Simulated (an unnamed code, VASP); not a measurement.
## One calculation of InAs, two programs

```xyz
2
Lattice="0.0000 3.0546 3.0546 3.0546 0.0000 3.0546 3.0546 3.0546 0.0000" Properties=species:S:1:pos:R:3 pbc="T T T"
In    0.0000    0.0000    0.0000
As    1.5273    1.5273    1.5273
```

Alike in both runs: task single point; functional LDA; k mesh 8 × 8 × 8; occupations fermi-dirac, width 0.02 eV; no spin polarisation.

```csv
,VASP,unnamed code
version,VASP 6.6.1,unnamed code
potentials or method,"VASP PAW LDA potentials, release 64 (In_d, As)","plane waves, PAW"
plane-wave cutoff (eV),500,420
valence electrons in the cell,18,28
```

|  | VASP | unnamed code | unnamed code less VASP |
| --- | --- | --- | --- |
| pressure (GPa) | -2.1 | -2.2 | -0.12 |

LDA's correlation is that of Perdew and Zunger in VASP and of Perdew and Wang (1992) in the unnamed code. VASP's potentials hold 18 valence electrons a cell and the unnamed code's 28, so a difference there can come from the potentials and not from the codes.

Cost of the runs:

|  | VASP | unnamed code |
| --- | --- | --- |
| wall time | not given | 1.6 s |
| run on | 1 core | 2 threads |
| processor | Intel Xeon 8259CL | Arm Neoverse V2 |
| launch command | `mpirun -np 1 vasp_std > vasp.out` | `dft run input.yaml --threads 2 --pin off --max-ram 4608MiB --backend cpu --events-out ev --progress --plain --runs-dir out` |

Each time is that of a single run on a shared host, so it is rough. A run may also have computed things that aren't shown. The unnamed code was a development build. These times show the scale of the cost.
